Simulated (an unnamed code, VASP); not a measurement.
MoSe in VASP and in the unnamed code

```
CELL_PARAMETERS angstrom
0.00000 3.22428 3.22428
3.22428 0.00000 3.22428
3.22428 3.22428 0.00000
ATOMIC_POSITIONS crystal
Mo 0.00000 0.00000 0.00000
Se 0.25000 0.25000 0.25000
```

Alike in both runs: task single point; functional PBE; k mesh 12 × 12 × 12; occupations gaussian, width 0.1 eV; collinear spin; Hubbard terms Mo d U = 4.38 eV.

|  | VASP | unnamed code |
| --- | --- | --- |
| version | VASP 6.6.1 | unnamed code |
| potentials or method | VASP PAW PBE potentials, release 64 (Mo_sv, Se) | scalar-relativistic, plane waves, PAW |
| plane-wave cutoff (eV) | 520 | 420 |
| valence electrons in the cell | 20 | 30 |

```tsv
	VASP	unnamed code	unnamed code less VASP
gap on the k mesh at the Fermi level (eV)	none	none	-
pressure (GPa)	-4.3	-3.4	+0.87
net moment per atom (μB)	2.00	2.00	0.000
size of the moment on the site where the two differ most (μB)	3.67	3.35	-0.323
```

Site moments also hang on the region over which each program counts them. The programs project onto different local orbitals, so the same U acts differently, and such runs can settle in different states. A gap of «none» marks a metal or a gap that the smearing closes. VASP's potentials hold 20 valence electrons a cell and the unnamed code's 30, so a difference there can come from the potentials and not from the codes. The unnamed code's warnings: filled band counts differ across k points.

Run times:

- unnamed code: 19 s of wall time on 1 thread of an Intel Xeon Platinum 8375C (Ice Lake), started by `dft run input.yaml --threads 1 --pin off --max-ram 2560MiB --backend cpu --events-out ev --progress --plain --runs-dir out`.

Each time is that of a single run on a shared host, so it is rough. A run may also have computed things that aren't shown. The unnamed code was a development build.
